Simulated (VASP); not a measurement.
A run of VASP 6.6.1 is set up as follows.

INCAR

```
PREC = Accurate
ENCUT = 600
EDIFF = 1E-7
ISMEAR = -1
SIGMA = 0.1
LREAL = F
LASPH = T
NELM = 120
ALGO = Normal
ISIF = 4
LWAVE = F
LCHARG = F
GGA = PE
IBRION = 2
NSW = 50
EDIFFG = -0.005
GGA_COMPAT = F
NELMIN = 4
```

File KPOINTS:

```
Automatic mesh
0
Gamma
  17 17 9
```

File POSCAR:

```
Cr
1.0
    2.0019465985      0.0000000000      0.0000000000
   -1.0009732992      1.7337366113      0.0000000000
    0.0000000000      0.0000000000      3.5740377841
Cr
2
Direct
    0.3333333333      0.6666666667      0.2500000000
    0.6666666667      0.3333333333      0.7500000000
```

Potentials or basis: VASP PAW PBE potentials, release 64 (Cr_sv).

Run with:

```console
$ cat potpaw_PBE.64/Cr_sv/POTCAR > POTCAR
$ mpirun -np 1 vasp_std > vasp.out
```

Problem. Predict the band gap on the k mesh.

Solution. Zero (band 14 reaches 29.46 eV, above the bottom of band 15 at 25.98 eV).

The path:
```
step  energy change (eV)  largest force (eV/Å)  pressure (GPa)  volume (Å³)
   1              0.0000                0.0000          532.64        12.40
   2             -0.1328                0.0000          523.27        12.40
   3             -0.1341                0.0000          523.32        12.40
```

Caveat: the run has no spin polarisation. Spin polarisation is off, so any magnetic state and its effect on volume and gap are missing.

Cost: the PBE cell relaxation behind this (2 atoms in its input) took 43 s of wall time on one MPI rank of Intel Xeon 6975P-C (Granite Rapids). The host was shared with other jobs.
